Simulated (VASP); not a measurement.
The system is TaSi4W.

```
Ta Si W
1.0
     4.93948    0.00000    0.00000
    -2.46974    4.27772    0.00000
     0.00000    0.00000    5.02880
Ta Si W
1 4 1
Direct
  0.66667 0.33333 0.00000
  0.18570 0.81430 0.00000
  0.18570 0.37140 0.00000
  0.62860 0.81430 0.00000
  0.00000 0.00000 0.50000
  0.66667 0.33333 0.50000
```

The cell was generated, and may not be a known phase.

| Quantity | Value |
| --- | --- |
| Program | VASP 6.6.1 |
| Task | relaxation of cell and atoms |
| Functional | PBE |
| Potentials or basis | VASP PAW PBE potentials, release 64 (Ta_pv, Si, W_sv) |
| Cutoff | 500 eV |
| k mesh | 4 × 4 × 3 |
| Occupations | gaussian, width 0.2 eV |
| Spin | no spin polarisation |

At the start: pressure 9.1 GPa; volume 17.71 Å³/atom.

Where does the relaxation end?

Over 6 steps the energy falls by 138.5 meV/atom and the volume is 18.56 Å³/atom (+4.8 %); space group P-6m2 (No. 187, to 0.1 Å) before and after.

Step by step:
| step | energy change (eV) | largest force (eV/Å) | pressure (GPa) | volume (Å³) |
| --- | --- | --- | --- | --- |
| 1 | 0.0000 | 3.2166 | 9.10 | 106.26 |
| 2 | -0.4148 | 0.3020 | -8.49 | 122.48 |
| 3 | -0.5981 | 0.7304 | -3.82 | 115.38 |
| 4 | -0.8154 | 0.3471 | 0.18 | 110.99 |
| 5 | -0.8187 | 0.2626 | 0.95 | 110.43 |
| 6 | -0.8310 | 0.0376 | 0.01 | 111.36 |

Final structure:
```yaml
crystal:
  lattice:
    - [4.94308, 0.00000, 0.00000]
    - [-2.47154, 4.28083, 0.00000]
    - [0.00000, 0.00000, 5.26268]
  atoms:
    - { symbol: Ta, position: [0.66667, 0.33333, 0.00000] }
    - { symbol: Si, position: [0.16521, 0.83479, 0.00000] }
    - { symbol: Si, position: [0.16521, 0.33042, 0.00000] }
    - { symbol: Si, position: [0.66958, 0.83479, 0.00000] }
    - { symbol: Si, position: [0.00000, 0.00000, 0.50000] }
    - { symbol: W, position: [0.66667, 0.33333, 0.50000] }
```

Caveat: the k points lie up to 0.40 Å⁻¹ apart in the final cell, too coarse for converged energies and pressures of a metal; an odd number of electrons without spin polarisation forces a metal; a magnetic or distorted state may lie lower; the relaxation stopped at a loose force limit of 0.08 eV/Å, so its end isn't a converged minimum.

Time and hardware: the PBE cell relaxation behind this (6 atoms in its input) needed 2.1 min of wall time on one MPI rank of Intel Xeon 8481C. Launch command: `mpirun -np 1 vasp_std > vasp.out`. The host was shared with other jobs.
